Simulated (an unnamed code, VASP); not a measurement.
Two plane-wave programs on Cu2O

```
Cu O
1.0
     4.22235    0.00000    0.00000
     0.00000    4.22235    0.00000
     0.00000    0.00000    4.22235
Cu O
4 2
Cartesian
  1.0556 1.0556 1.0556
  1.0556 3.1668 3.1668
  3.1668 3.1668 1.0556
  3.1668 1.0556 3.1668
  0.0000 -0.1500 0.0000
  2.1112 2.1112 2.1112
```

Alike in both runs: task single point; functional PBEsol; k mesh 8 × 8 × 8; occupations gaussian, width 0.05 eV; no spin polarisation.

|  | VASP | unnamed code |
| --- | --- | --- |
| version | VASP 6.6.1 | unnamed code |
| potentials or method | VASP PAW PBE potentials, release 64 (Cu, O) | scalar-relativistic, plane waves, PAW |
| plane-wave cutoff (eV) | 600 | 420 |
| valence electrons in the cell | 56 | 88 |

VASP gave:

* gap on the k mesh at the Fermi level (eV): 0.54
* least direct gap on the mesh (eV): 0.54
* pressure (GPa): 1.9
* traceless stress, the component that is largest in VASP (GPa): -5.66
* rms of the force components (eV/Å): 0.842

Task: What did the unnamed code give for the same quantities?

Result: gap on the k mesh at the Fermi level (eV): 0.54; least direct gap on the mesh (eV): 0.54; pressure (GPa): 1.0; traceless stress, the component that is largest in VASP (GPa): -5.44; rms of the force components (eV/Å): 0.819.

VASP's potentials were made for PBE, not for PBEsol. Atom by atom the forces differ by 0.025 eV/Å (rms over components). VASP's potentials hold 56 valence electrons a cell and the unnamed code's 88, so a difference there can come from the potentials and not from the codes.

Run times:

- unnamed code: 24 s of wall time on 2 threads of an Arm Neoverse V1, started by `dft run input.yaml --threads 2 --pin off --max-ram 5120MiB --backend cpu --events-out ev --progress --plain --runs-dir out`.

Each run was timed once on a shared host, so it is rough. A run may also have computed things that aren't shown. The unnamed code was a development build.
